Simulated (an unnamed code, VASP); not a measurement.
# Sb2Pt: VASP beside the unnamed code

```
Sb Pt
1.0
     6.55323    0.00000    0.00000
     0.00000    6.55323    0.00000
     0.00000    0.00000    6.55323
Sb Pt
8 4
Direct
  0.37491 0.37491 0.37491
  0.12509 0.62509 0.87491
  0.87491 0.12509 0.62509
  0.62509 0.87491 0.12509
  0.62509 0.62509 0.62509
  0.87491 0.37491 0.12509
  0.12509 0.87491 0.37491
  0.37491 0.12509 0.87491
  0.00000 0.00000 0.00000
  0.50000 0.00000 0.50000
  0.50000 0.50000 0.00000
  0.00000 0.50000 0.50000
```

Alike in both runs: functional PBE; k mesh 6 × 6 × 6; occupations gaussian, width 0.1 eV; no spin polarisation.

The unnamed code relaxed the structure, and its values are those at the end. VASP's run is a single point on that final structure, the one shown.

```csv
,VASP,unnamed code
version,VASP 6.6.1,unnamed code
potentials or method,"VASP PAW PBE potentials, release 64 (Sb, Pt)","scalar-relativistic, plane waves, PAW"
plane-wave cutoff (eV),520,420
valence electrons in the cell,80,192
```

The unnamed code gave:

- gap on the k mesh at the Fermi level (eV): none
- pressure (GPa): 0.0
- rms of the force components (eV/Å): 0.000

Task: Estimate VASP's values.

Result: gap on the k mesh at the Fermi level (eV): none; pressure (GPa): -0.3; rms of the force components (eV/Å): 0.011.

A gap of «none» marks a metal or a gap that the smearing closes. With one functional, cell and mesh, what is left measures potentials, basis and numerics. VASP's potentials hold 80 valence electrons a cell and the unnamed code's 192, so a difference there can come from the potentials and not from the codes.

Spin-orbit coupling is off throughout.

Cost of the runs:

|  | VASP | unnamed code |
| --- | --- | --- |
| wall time | not given | 188 s |
| run on | 1 core | 1 thread |
| processor | Intel Xeon Platinum 8259CL (Skylake/Cascade Lake) | Arm Neoverse V2 |
| launch command | `mpirun -np 1 vasp_std > vasp.out` | `dft run input.yaml --threads 1 --pin off --max-ram 2560MiB --backend cpu --events-out ev --progress --plain --runs-dir out` |

Each run was timed once on a host shared with other jobs, which can slow it. The unnamed code's time covers its whole relaxation, of 4 steps. The unnamed code was a development build. These times show the scale of the cost.
